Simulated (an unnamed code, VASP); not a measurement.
## GeSb3O2 in VASP and in the unnamed code

The input INCAR:

```
  ALGO = Normal
  EDIFF = 1E-7
  EDIFFG = -0.04
  ENCUT = 600
  GGA = PE
  IBRION = 2
  ISIF = 3
  ISMEAR = 0
  LASPH = True
  LCHARG = False
  LREAL = False
  LWAVE = False
  NELM = 100
  NSW = 90
  PREC = Accurate
  SIGMA = 0.1
```

The input KPOINTS:

```
k-points
0
Gamma
  4 4 2
```

POSCAR

```
GeSb3O2
1.0
    4.2586303600      0.0000000000      0.0000000000
    0.0000000000      4.2586303600      0.0000000000
    0.0000000000      0.0000000000      8.2817229700
Ge Sb O
1 3 2
Direct
    0.0000000000      0.0000000000      0.5000000000
    0.5000000000      0.5000000000      0.2945286900
    0.5000000000      0.5000000000      0.7054713100
    0.5000000000      0.5000000000      0.0000000000
    0.5000000000      0.5000000000      0.5000000000
    0.0000000000      0.0000000000      0.0000000000
```

Input for the unnamed code:

```yaml
crystal:
  lattice:
    - [4.25863036, 0.0, 0.0]
    - [0.0, 4.25863036, 0.0]
    - [0.0, 0.0, 8.28172297]
  atoms:
    - { symbol: Ge, position: [0.0, 0.0, 0.5] }
    - { symbol: Sb, position: [0.5, 0.5, 0.29452869] }
    - { symbol: Sb, position: [0.5, 0.5, 0.70547131] }
    - { symbol: Sb, position: [0.5, 0.5, 0.0] }
    - { symbol: O, position: [0.5, 0.5, 0.5] }
    - { symbol: O, position: [0.0, 0.0, 0.0] }
basis:
  ecutwfc: 420
kpoints:
  mp_grid: { grid: [4, 4, 2] }
hamiltonian:
  xc: pbe
scf:
  occupations: { method: gaussian, width: 0.1 }
  lower_state_search: "off"
output:
  forces: true
  stress: true
  eigenvalues: true
relax:
  adjacent_minimum: "off"
  f_tol: 0.04
  max_steps: 70
  cell: { stress_tol: 0.4 }
```

Alike in both runs: task relaxation of cell and atoms; functional PBE; k mesh 4 × 4 × 2; occupations gaussian, width 0.1 eV; no spin polarisation.

```csv
,VASP,unnamed code
version,VASP 6.6.1,unnamed code
potentials or method,"VASP PAW PBE potentials, release 64 (Ge_d, Sb, O), cutoff 600 eV","scalar-relativistic, plane waves, PAW"
valence electrons in the cell,41,71
```

```csv
,VASP,unnamed code,unnamed code less VASP
"gap on the k mesh at the Fermi level, each at its own relaxed structure (eV)",none,none,-
relaxed volume (Å³/atom),19.91,20.13,+0.217
relaxed length of the cell vector where the two differ most in proportion (Å),10.880,11.078,+0.1978
```

A gap of «none» marks a metal or a gap that the smearing closes. VASP's potentials hold 41 valence electrons a cell and the unnamed code's 71, so a difference there can come from the potentials and not from the codes.

The k mesh is coarse, so the values compare programs but aren't converged. Neither program's run includes spin-orbit coupling. Noted on VASP's run: the volume moved by over 15 %.

How long it took:

- unnamed code: 132 s of wall time on 1 thread of an Intel Xeon at 2.7 GHz, started by `dft run input.yaml --threads 1 --pin off --max-ram 2560MiB --backend cpu --events-out ev --progress --plain --runs-dir out`.

Each time is that of a single run on a host shared with other jobs, which can slow it. The unnamed code's time covers its whole relaxation, of 16 steps. The unnamed code was a development build. These times show the scale of the cost.
